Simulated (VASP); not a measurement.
# ZrAl14N16 (a cell with a defect) in VASP: notebook

The runs below take ZrAl14N16 (a cell with a defect) through single point, with PBE, PBE0.

Everything below comes from runs of VASP 6.6.1. Logs are shortened: lines on timing, memory, paths and dates and some standing lists are left out, and cuts for length are marked.

## 1. The cell of the first run

The cell holds a defect, 31 atoms: a = 6.260 Å, b = 6.260 Å, c = 10.035 Å, α = 90.00°, β = 90.00°, γ = 120.00°.

## 2. Single point, PBE

Contents of INCAR:

```
PREC = Accurate
ENCUT = 520
EDIFF = 1E-6
ISMEAR = -1
SIGMA = 0.01
LREAL = Auto
LASPH = True
NELM = 120
ALGO = Normal
ISIF = 2
LWAVE = False
LCHARG = True
GGA = PE
LELF = True
LVHAR = True
NBANDS = 88
NELECT = 136.0
GGA_COMPAT = False
```

Contents of KPOINTS:

```
regular mesh
0
Gamma
  1 1 1
```

Contents of POSCAR:

```
ZrAl14N16
1.0
    6.2595139100      0.0000000600      0.0000000000
   -3.1297570100      5.4208980300      0.0000000000
    0.0000000000      0.0000000000     10.0348065900
Zr N Al
1 16 14
Direct
    0.1769966428      0.3242519929      0.4398535199
    0.3533546483      0.1478789998      0.4701333262
    0.1537022006      0.3475525605      0.2184425759
    0.3332506693      0.1679987292      0.9355555502
    0.1677307341      0.3335325586      0.6915860249
    0.3544761277      0.6973030959      0.4349527777
    0.1490415240      0.8178451184      0.1779498174
    0.3341681729      0.6627403725      0.9435881913
    0.1660200881      0.8243643332      0.6955321896
    0.8039449173      0.1467642349      0.4349505853
    0.6833793955      0.3521608317      0.1779571917
    0.8385219160      0.1670815324      0.9435935725
    0.6768803936      0.3352136398      0.6955270077
    0.8358816369      0.6653480530      0.4436211062
    0.6635837917      0.8376420171      0.1870281189
    0.8306053786      0.6706274366      0.9354080635
    0.6676046821      0.8336445244      0.6915285250
    0.3339669143      0.1672840874      0.7407649498
    0.1707961420      0.3304607428      1.0139096263
    0.3303305158      0.6907320447      0.2373988954
    0.1661081126      0.8249915356      0.5023634442
    0.3309463787      0.6573508597      0.7511438245
    0.1651705610      0.8359020895      0.9987146150
    0.8105138646      0.1708930783      0.2374036787
    0.6762437422      0.3351250935      0.5023603549
    0.8439068389      0.1703035077      0.7511427283
    0.6653435318      0.3360634991      0.9987208931
    0.8346798063      0.6665312518      0.2368838880
    0.6702136819      0.8310344402      0.5004215034
    0.8351205132      0.6661141622      0.7496958643
    0.6673232079      0.8339238139      0.9966813919
```

Potentials or basis: VASP PAW PBE potentials, release 64 (Zr_sv, N, Al).

On the command line:

```console
> cat potpaw_PBE.64/Zr_sv/POTCAR potpaw_PBE.64/N/POTCAR potpaw_PBE.64/Al/POTCAR > POTCAR
> mpirun -np 1 vasp_gam > vasp.out
```

OUTCAR:

```text
PREC = Accurate
   ENCUT = 520
   EDIFF = 1E-6
   ISMEAR = -1
   LREAL = Auto
   LASPH = True
   NELM = 120
   ISIF = 2
   GGA = PE
   NELECT = 136.0

 ion  position               nearest neighbor table
   1  0.177  0.324  0.440-   2 1.94   6 2.02  10 2.02   3 2.24   5 2.53  24 2.85  20 2.85  25 3.15
                            21 3.15  29 3.19  29 3.19  21 3.23  25 3.23  18 3.47  26 3.61  22 3.61
   2  0.353  0.148  0.470-  21 1.79  25 1.79   1 1.94
   3  0.154  0.348  0.218-  20 1.87  24 1.87  19 2.06   1 2.24
   4  0.333  0.168  0.936-  23 1.91  27 1.91  19 1.93  18 1.95
   5  0.168  0.334  0.692-  22 1.85  26 1.85  18 1.87   1 2.53
   6  0.354  0.697  0.435-  29 1.84  21 1.85  20 1.99   1 2.02
   7  0.149  0.818  0.178-  20 1.78  23 1.80  28 1.80
   8  0.334  0.663  0.944-  31 1.88  22 1.93  19 1.93  23 1.94
   9  0.166  0.824  0.696-  30 1.87  22 1.88  18 1.91  21 1.94
  10  0.804  0.147  0.435-  29 1.84  25 1.85  24 1.99   1 2.02
  11  0.683  0.352  0.178-  24 1.78  27 1.80  28 1.80
  12  0.839  0.167  0.944-  31 1.88  26 1.93  19 1.93  27 1.94
  13  0.677  0.335  0.696-  30 1.87  26 1.88  18 1.91  25 1.94
  14  0.836  0.665  0.444-  29 1.88  25 1.88  21 1.88  28 2.07
  15  0.664  0.838  0.187-  24 1.88  20 1.88  31 1.91  28 1.92
  16  0.831  0.671  0.935-  30 1.86  31 1.87  23 1.92  27 1.92
[... 15 lines left out ...]
  25  0.676  0.335  0.502-   2 1.79  10 1.85  14 1.88  13 1.94  18 3.03  30 3.06  21 3.07  26 3.08
                            24 3.11  29 3.12  29 3.14   1 3.15  21 3.19  28 3.21   1 3.23
  26  0.844  0.170  0.751-   5 1.85  13 1.88  17 1.92  12 1.93  22 3.05  31 3.07  18 3.08  25 3.08
                            27 3.11  29 3.12  30 3.13  30 3.13  19 3.18  18 3.18  22 3.21   1 3.61
  27  0.665  0.336  0.999-  11 1.80   4 1.91  16 1.92  12 1.94  24 2.93  28 2.99  30 3.07  19 3.08
                            26 3.11  31 3.11  23 3.13  23 3.13  31 3.15  18 3.15  19 3.19
  28  0.835  0.667  0.237-   7 1.80  11 1.80  15 1.92  14 2.07  27 2.99  23 2.99  31 3.02  20 3.03
                            24 3.03  29 3.19  25 3.21  21 3.21  24 3.24  20 3.24
  29  0.670  0.831  0.500-  10 1.84   6 1.84  14 1.88  17 1.92  30 3.07  26 3.12  22 3.12  21 3.12
                            25 3.12  25 3.14  21 3.14   1 3.19   1 3.19  28 3.19  24 3.22  20 3.22
  30  0.835  0.666  0.750-  16 1.86   9 1.87  13 1.87  17 1.91  21 3.06  25 3.06  23 3.07  27 3.07
                            31 3.07  29 3.07  22 3.13  26 3.13  18 3.13  18 3.13  26 3.13  22 3.13
  31  0.667  0.834  0.997-  16 1.87   8 1.88  12 1.88  15 1.91  28 3.02  24 3.03  20 3.03  22 3.07
                            26 3.07  30 3.07  23 3.11  27 3.11  19 3.13  19 3.13  27 3.15  23 3.15

  LATTYP: Found a hexagonal cell.
 ALAT       =     6.2595139100
 C/A-ratio  =     1.6031287308

  Lattice vectors:

 A1 = (   6.2595139100,   0.0000000600,   0.0000000000)
 A2 = (  -3.1297570100,   5.4208980300,   0.0000000000)
 A3 = (   0.0000000000,   0.0000000000,  10.0348065900)

Analysis of symmetry for initial positions (statically):
=====================================================================
 Subroutine PRICEL returns:
 Original cell was already a primitive cell.

 Routine SETGRP: Setting up the symmetry group for a
 hexagonal supercell.

 Subroutine GETGRP returns: Found  1 space group operations
 (whereof  1 operations were pure point group operations)
 out of a pool of 24 trial point group operations.

The static configuration has the point symmetry C_1 .

Analysis of symmetry for dynamics (positions and initial velocities):
=====================================================================
 Subroutine PRICEL returns:
 Original cell was already a primitive cell.

 Routine SETGRP: Setting up the symmetry group for a
 hexagonal supercell.

 Subroutine GETGRP returns: Found  1 space group operations
 (whereof  1 operations were pure point group operations)
 out of a pool of 24 trial point group operations.

The dynamic configuration has the point symmetry C_1 .

[... 46 lines left out ...]
   TEBEG  =    0.0;   TEEND  =   0.0 temperature during run
   PSTRESS=    0.0 pullay stress
   NELECT =     136.0000    total number of electrons
   NUPDOWN=      -1.0000    fix difference up-down
   EMIN   =  10.00;   EMAX   =-10.00  energy-range for DOS
   EFERMI =   0.00;   METHOD = LEGACY
   ISMEAR =    -1;   SIGMA  =   0.01  broadening in eV -4-tet -1-fermi 0-gaus
   EFERMI_NEDOS =   21; number of points for ismear=-14 and -15
   IALGO  =     38    algorithm
   IMIX   =      4    mixing-type and parameters
     AMIX     =   0.40;   BMIX     =  1.00
     AMIX_MAG =   1.60;   BMIX_MAG =  1.00
  volume/ion in A,a.u.               =      10.98        74.12
  Fermi-wavevector in a.u.,A,eV,Ry     =   1.205630  2.278311 19.776675  1.453545
  Thomas-Fermi vector in A             =   2.341321
   LORBIT       =      0    0 simple, 1 ext, 2 COOP (PROOUT), +10 PAW based schemes
   GGA     = PE    functional components
   LHFCALC =     F    Hartree Fock is set to
   AEXX    =    0.0000 exact exchange contribution
   IVDW    =     0    specifies the selected vdW correction
   LEPSILON=     F    determine dielectric tensor
   LRPA    =     F    only Hartree local field effects (RPA)
 non-spin polarized calculation
  energy-cutoff  :      520.00
  volume of cell :      340.50
 maximum number of plane-waves:      4582
 NGX is ok and might be reduce to    48
   NGX = 23   NGY = 23   NGZ = 37

 number of electron     135.9999998 magnetization

 Free energy of the ion-electron system (eV)
  ---------------------------------------------------
  ext. energy  EPLUGINS =         0.00000000
  ---------------------------------------------------
  free energy    TOTEN  =      -209.61487362 eV

  energy without entropy =     -209.61487362  energy(sigma->0) =     -209.61487362

 E-fermi :   8.1953     XC(G=0): -10.7876

 val. band max:        7.8040521363   @ k =   0.0000   0.0000   0.0000
 cond. band min:       9.6779677614   @ k =   0.0000   0.0000   0.0000
 fundamental gap:      1.8739156250
 Fermi energy:         8.1952987432

 k-point     1 :       0.0000    0.0000    0.0000
  band No.  band energies     occupation
      1     -40.8631      2.00000
      2     -19.3381      2.00000
      3     -19.3079      2.00000
      4     -19.0860      2.00000
      5      -9.3319      2.00000
      6      -8.5223      2.00000
[... 72 lines left out ...]
     79      11.6089      0.00000
     80      11.6826      0.00000
 [bands above 80 left out]

------------------------ aborting loop because EDIFF is reached ----------------------------------------

  FORCE on cell =-STRESS in cart. coord.  units (eV):
  Direction    XX          YY          ZZ          XY          YZ          ZX
  --------------------------------------------------------------------------------------
  -------------------------------------------------------------------------------------
  Total       45.1789785     48.0513672      5.6856560      2.4827582     -1.0203003      1.7681222
  in kB      212.5818264    226.0973519     26.7528655     11.6821868     -4.8008456      8.3195915
  external PRESSURE =     155.1440146 kB  Pullay stress =       0.0000000 kB

 VOLUME and BASIS-vectors are now :
 -----------------------------------------------------------------------------
  energy-cutoff  :      520.00
  volume of cell :      340.50
      direct lattice vectors                 reciprocal lattice vectors
     6.259513910  0.000000060  0.000000000     0.159756813  0.092235641  0.000000000
    -3.129757010  5.420898030  0.000000000    -0.000000002  0.184471279  0.000000000
     0.000000000  0.000000000 10.034806590     0.000000000  0.000000000  0.099653141

 POSITION                                       TOTAL-FORCE (eV/Angst)
 -----------------------------------------------------------------------------------
      0.09308      1.75774      4.41385        -0.002160      0.000731     -0.001218
      1.74900      0.80164      4.71770         0.025696     -0.014607      0.002494
     -0.12565      1.88405      2.19203        -0.016416      0.009005     -0.029161
      1.56019      0.91070      9.38812         0.005151     -0.002789      0.005815
      0.00604      1.80805      6.93993        -0.002742      0.001084      0.010486
      0.03646      3.78001      4.36467        -0.000040      0.030118     -0.000457
[... 23 lines left out ...]
      3.14267      3.61094      7.52305        -0.001433     -0.000564      0.002096
      1.56714      4.52062     10.00150         0.001561      0.003042     -0.000384
 -----------------------------------------------------------------------------------
    total drift:                                0.002560     -0.003598      0.018475

  FREE ENERGIE OF THE ION-ELECTRON SYSTEM (eV)
  ---------------------------------------------------
  free  energy   TOTEN  =      -209.6148736241 eV

  energy  without entropy=     -209.6148736241  energy(sigma->0) =     -209.61487362
```

Run time: 2.2 min. Hardware: 1 thread of Intel Xeon (Emerald Rapids), shared host; peak memory 0.41 GiB.

What came out:

| Property | Result |
| --- | --- |
| Free energy | -209.6149 eV |
| Largest force | 0.035 eV/Å |

Forces in eV/Å, atoms in the order of the input:
```
Zr  -0.002  0.001 -0.001
N    0.026 -0.015  0.002
N   -0.016  0.009 -0.029
N    0.005 -0.003  0.006
N   -0.003  0.001  0.010
N    0.000  0.030  0.000
N   -0.002 -0.004  0.005
N   -0.003  0.003 -0.003
N    0.000  0.001 -0.001
N   -0.026 -0.014  0.000
N    0.002  0.005  0.005
N   -0.005  0.001 -0.004
N    0.000  0.000  0.000
N    0.003 -0.001  0.001
N    0.001  0.000  0.007
N    0.002 -0.001 -0.003
N    0.003 -0.002  0.000
Al   0.001  0.003 -0.009
Al  -0.002  0.000  0.006
Al   0.013 -0.001  0.010
Al   0.000 -0.005 -0.002
Al   0.000 -0.003  0.000
Al   0.001  0.004 -0.011
Al   0.006 -0.011  0.010
Al   0.004  0.002 -0.001
Al   0.000  0.002  0.002
Al  -0.004 -0.005 -0.011
Al  -0.008  0.004  0.007
Al   0.004 -0.005  0.002
Al  -0.001 -0.001  0.002
Al   0.002  0.003  0.000
```

Caveat: the k points lie up to 1.16 Å⁻¹ apart, too coarse for converged energies, forces and pressures; the cell carries a net charge on a neutralising background, which shifts energy and pressure; the cell is charged against a uniform background, so pressure and absolute levels hang on convention.

## 3. Single point, PBE0

Contents of POSCAR:

```
ZrAl14N16
1.0
    6.2595139100      0.0000000600      0.0000000000
   -3.1297570100      5.4208980300      0.0000000000
    0.0000000000      0.0000000000     10.0348065900
Zr N Al
1 16 14
Direct
    0.1769967100      0.3242519700      0.4398535100
    0.3533546600      0.1478790200      0.4701333500
    0.1537022300      0.3475525600      0.2184425600
    0.3332506300      0.1679988100      0.9355555400
    0.1677306700      0.3335325100      0.6915860100
    0.3544761600      0.6973030300      0.4349528100
    0.1490414900      0.8178452000      0.1779498200
    0.3341682700      0.6627404500      0.9435881700
    0.1660201900      0.8243643800      0.6955322300
    0.8039449500      0.1467642300      0.4349505700
    0.6833792900      0.3521607500      0.1779572300
    0.8385219400      0.1670816000      0.9435935900
    0.6768804400      0.3352136600      0.6955270100
    0.8358816500      0.6653481400      0.4436211400
    0.6635837500      0.8376420400      0.1870281600
    0.8306053800      0.6706274600      0.9354080600
    0.6676045900      0.8336444600      0.6915284900
    0.3339669600      0.1672840300      0.7407649300
    0.1707960900      0.3304607100      1.0139096000
    0.3303306200      0.6907321300      0.2373989400
    0.1661080900      0.8249914500      0.5023634500
    0.3309463600      0.6573508700      0.7511438500
    0.1651705700      0.8359020300      0.9987146100
    0.8105138400      0.1708929900      0.2374037000
    0.6762436600      0.3351250500      0.5023603300
    0.8439068200      0.1703035300      0.7511427600
    0.6653434500      0.3360634700      0.9987208900
    0.8346798300      0.6665312700      0.2368839300
    0.6702137300      0.8310344300      0.5004215400
    0.8351204200      0.6661141000      0.7496959000
    0.6673232200      0.8339238100      0.9966814000
```

Contents of INCAR.step1:

```
  PREC = Accurate
  ENCUT = 520
  EDIFF = 1E-5
  ISMEAR = -1
  SIGMA = 0.01
  LREAL = Auto
  LASPH = True
  NELM = 120
  ALGO = Normal
  ISIF = 2
  LWAVE = True
  LCHARG = False
  GGA = PE
  NELECT = 136.0
  NBANDS = 88
  GGA_COMPAT = False
```

Contents of INCAR.step2:

```
  PREC = Accurate
  ENCUT = 520
  EDIFF = 1E-6
  ISMEAR = -1
  SIGMA = 0.01
  LREAL = Auto
  LASPH = True
  NELM = 120
  ALGO = Normal
  ISIF = 2
  LWAVE = False
  LCHARG = False
  GGA = PE
  LHFCALC = True
  AEXX = 0.25
  PRECFOCK = Fast
  ISTART = 1
  NELECT = 136.0
  NBANDS = 88
  GGA_COMPAT = False
```

KPOINTS is that of step 2.

Potentials or basis: VASP PAW PBE potentials, release 64 (Zr_sv, N, Al).

On the command line:

```console
> cat potpaw_PBE.64/Zr_sv/POTCAR potpaw_PBE.64/N/POTCAR potpaw_PBE.64/Al/POTCAR > POTCAR
> cp INCAR.step1 INCAR
> mpirun -np 1 vasp_gam > vasp.out
> cp INCAR.step2 INCAR
> mpirun -np 1 vasp_gam > vasp.out
```

It took 4.6 min on 1 thread of Intel Xeon (Emerald Rapids), shared host; peak memory 0.49 GiB.

It converged, with:

| Item | Value |
| --- | --- |
| Free energy | -268.1837 eV |
| Largest force | 0.238 eV/Å |

Forces in eV/Å, atoms in the order of the input:
```
Zr   0.147 -0.086 -0.055
N   -0.165  0.096  0.074
N   -0.203  0.116 -0.046
N   -0.013  0.007 -0.002
N   -0.020  0.011  0.077
N    0.000 -0.142  0.062
N    0.027 -0.192 -0.092
N    0.024  0.002 -0.044
N   -0.027 -0.033 -0.024
N    0.123  0.072  0.063
N    0.179  0.074 -0.093
N    0.010 -0.022 -0.044
N    0.016  0.040 -0.023
N    0.006 -0.003  0.101
N   -0.014  0.009 -0.061
N   -0.010  0.006 -0.074
N    0.034 -0.020 -0.014
Al   0.002  0.001  0.029
Al   0.003 -0.002  0.014
Al  -0.067  0.000 -0.044
Al   0.077  0.121 -0.012
Al  -0.018 -0.003  0.027
Al  -0.003  0.001  0.132
Al  -0.034  0.058 -0.045
Al  -0.066 -0.128 -0.011
Al  -0.009  0.017  0.029
Al  -0.003  0.001  0.131
Al   0.069 -0.040 -0.121
Al  -0.081  0.045 -0.046
Al   0.018 -0.011  0.059
Al  -0.002  0.004  0.054
```

Levels at points of the mesh, in eV from the Fermi level:
```
           k point  band 66  band 67  band 68  band 69  band 70  band 71
(0.00, 0.00, 0.00)    -1.78    -0.91    -0.29     3.79     4.00     4.03
```

Caveat: the k points lie up to 1.16 Å⁻¹ apart, too coarse for converged energies, forces and pressures; the cell carries a net charge on a neutralising background, which shifts energy and pressure; the cell is charged against a uniform background, so pressure and absolute levels hang on convention; the PAW data sets were made with another functional, which shifts forces and pressure a little.

## 4. Single point, PBE

Contents of INCAR:

```
PREC     = Accurate       # precision mode
ENCUT    = 520            # plane-wave cutoff, eV
EDIFF    = 1E-6           # SCF threshold, eV
ISMEAR   = -1             # smearing method
SIGMA    = 0.01           # smearing width, eV
LREAL    = Auto         
LASPH    = T              # aspherical terms in the spheres
NELM     = 120            # most SCF steps
ALGO     = Normal         # electronic algorithm
ISIF     = 2              # what is computed and relaxed
LWAVE    = F              # write WAVECAR
LCHARG   = F              # write CHGCAR
GGA      = PE             # functional
NELECT   = 136.0        
NBANDS   = 88             # bands
GGA_COMPAT= F
```

Contents of KPOINTS:

```
Automatic mesh
0
Gamma
  1 1 1
```

Contents of POSCAR:

```
ZrAl14N16
1.0
    6.2595139102      0.0000000601      0.0000000000
   -3.1297570100      5.4208980298      0.0000000000
    0.0000000000      0.0000000000     10.0348065900
Zr N Al
1 16 14
Direct
    0.3297880408      0.1714511848      0.2460757129
    0.3419257379      0.1593251047      0.4437525404
    0.1522522443      0.3489964431      0.1772263578
    0.3402255301      0.1610184901      0.9528594528
    0.1699809679      0.3312610526      0.7563770943
    0.3463574444      0.6913509414      0.4338820880
    0.1505906724      0.8114936629      0.1867591585
    0.3437013136      0.6820481474      0.9413262849
    0.1694939937      0.8320347429      0.6918407013
    0.8098998383      0.1548936747      0.4338852353
    0.6897467278      0.3506560336      0.1867648195
    0.8192042856      0.1575506657      0.9413305557
    0.6692122718      0.3317546874      0.6918408587
    0.8349850338      0.6662650095      0.4470712485
    0.6703063630      0.8309487637      0.1902881185
    0.8347709981      0.6664769129      0.9347334252
    0.6683750388      0.8328698746      0.6877644470
    0.3372658733      0.1639789197      0.7487506141
    0.1649932992      0.3362610033      0.9670469136
    0.3317228500      0.6657921415      0.2542363057
    0.1757005441      0.8331140162      0.4966733976
    0.3384387066      0.6679630510      0.7473075907
    0.1658323659      0.8276918015      0.9958981560
    0.8354561555      0.1695282609      0.2542413443
    0.6681351257      0.3255517126      0.4966757346
    0.8332798077      0.1628066148      0.7473081304
    0.6735527469      0.3354142936      0.9959005683
    0.8325764557      0.6686741931      0.2556566885
    0.6627659282      0.8384850231      0.4918929062
    0.8345972023      0.6666508588      0.7412809757
    0.6677305228      0.8335196645      0.9995129607
```

On the command line:

```console
> cat potpaw_PBE.64/Zr_sv/POTCAR potpaw_PBE.64/N/POTCAR potpaw_PBE.64/Al/POTCAR > POTCAR
> mpirun -np 1 vasp_gam > vasp.out
```

Wall time 76 s (1 thread of Intel Xeon 8481C, shared host); peak memory 0.42 GiB.

The run converged. Its results:

| Quantity | Value |
| --- | --- |
| Free energy | -209.9529 eV |
| Largest force | 0.049 eV/Å |

Forces on the atoms (eV/Å):
```
Zr  -0.012  0.006 -0.018
N    0.010 -0.006  0.047
N   -0.023  0.013 -0.015
N    0.003 -0.002  0.002
N   -0.003  0.002 -0.008
N    0.003 -0.001  0.009
N   -0.002 -0.030 -0.008
N   -0.003 -0.002  0.000
N    0.001  0.000 -0.006
N    0.003 -0.002  0.009
N    0.025  0.016 -0.008
N    0.000  0.004 -0.001
N    0.000 -0.002 -0.006
N   -0.005  0.003  0.003
N    0.004 -0.002  0.000
N    0.003 -0.002  0.007
N    0.000  0.000 -0.007
Al   0.004 -0.005  0.000
Al   0.000  0.001  0.004
Al  -0.006  0.004 -0.011
Al  -0.005 -0.001  0.006
Al   0.000  0.004 -0.004
Al   0.004  0.003  0.004
Al  -0.006  0.007 -0.014
Al  -0.002  0.004  0.003
Al  -0.002 -0.001 -0.003
Al   0.000 -0.005  0.004
Al   0.000 -0.001 -0.012
Al   0.006 -0.005  0.018
Al   0.005 -0.002  0.000
Al  -0.001  0.002  0.005
```

Levels at points of the mesh, in eV from the Fermi level:
| k point | band 65 | band 66 | band 67 | band 68 | band 69 | band 70 | band 71 | band 72 |
| --- | --- | --- | --- | --- | --- | --- | --- | --- |
| (0.00, 0.00, 0.00) | -2.49 | -2.12 | -0.73 | -0.34 | 1.66 | 2.03 | 2.05 | 2.29 |

Caveat: the k points lie up to 1.16 Å⁻¹ apart, too coarse for converged energies, forces and pressures; the cell carries a net charge on a neutralising background, which shifts energy and pressure; the cell is charged against a uniform background, so pressure and absolute levels hang on convention.
